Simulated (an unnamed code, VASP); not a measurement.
**PbSe: VASP beside the unnamed code**

```xyz
2
Lattice="-0.3374 3.4045 3.0671 3.4045 -0.3374 3.0671 3.0671 3.0671 0.0000" Properties=species:S:1:pos:R:3 pbc="T T T"
Pb    0.0000    0.0000    0.0000
Se    3.0671    3.0671    3.0671
```

Change from the starting cell: engineering shear strain xy -0.2200, equal normal strain along x and y +0.1100.

Alike in both runs: task single point; functional PBE; dispersion D3(BJ); k mesh 10 × 10 × 10; occupations gaussian, width 0.03 eV; no spin polarisation.

|  | VASP | unnamed code |
| --- | --- | --- |
| version | VASP 6.6.1 | unnamed code |
| potentials or method | VASP PAW PBE potentials, release 64 (Pb_d, Se) | scalar-relativistic, plane waves, PAW |
| plane-wave cutoff (eV) | 520 | 420 |
| valence electrons in the cell | 20 | 30 |

VASP gave:

| Quantity | Value |
| --- | --- |
| gap on the k mesh at the Fermi level (eV) | none |
| pressure (GPa) | -5.8 |
| traceless stress, the component that is largest in VASP (GPa) | 3.20 |

Question: What did the unnamed code give for the same quantities?

Answer: gap on the k mesh at the Fermi level (eV): none; pressure (GPa): -5.7; traceless stress, the component that is largest in VASP (GPa): 3.19.

A gap of «none» marks a metal or a gap that the smearing closes. VASP's potentials hold 20 valence electrons a cell and the unnamed code's 30, so a difference there can come from the potentials and not from the codes.

Spin-orbit coupling is off throughout.

Cost of the runs:

|  | VASP | unnamed code |
| --- | --- | --- |
| wall time | not given | 6.3 s |
| run on | 1 core | 1 thread |
| processor | Intel Xeon 6975P-C (Granite Rapids) | Intel Xeon Platinum 8559C (Emerald Rapids) |
| launch command | `mpirun -np 1 vasp_std > vasp.out` | `dft run input.yaml --threads 1 --pin off --max-ram 2048MiB --backend cpu --events-out ev --progress --plain --runs-dir out` |

Each time is that of a single run on a host shared with other jobs, which can slow it. A time includes anything else that the run computed. The unnamed code was a development build. These times show the scale of the cost.
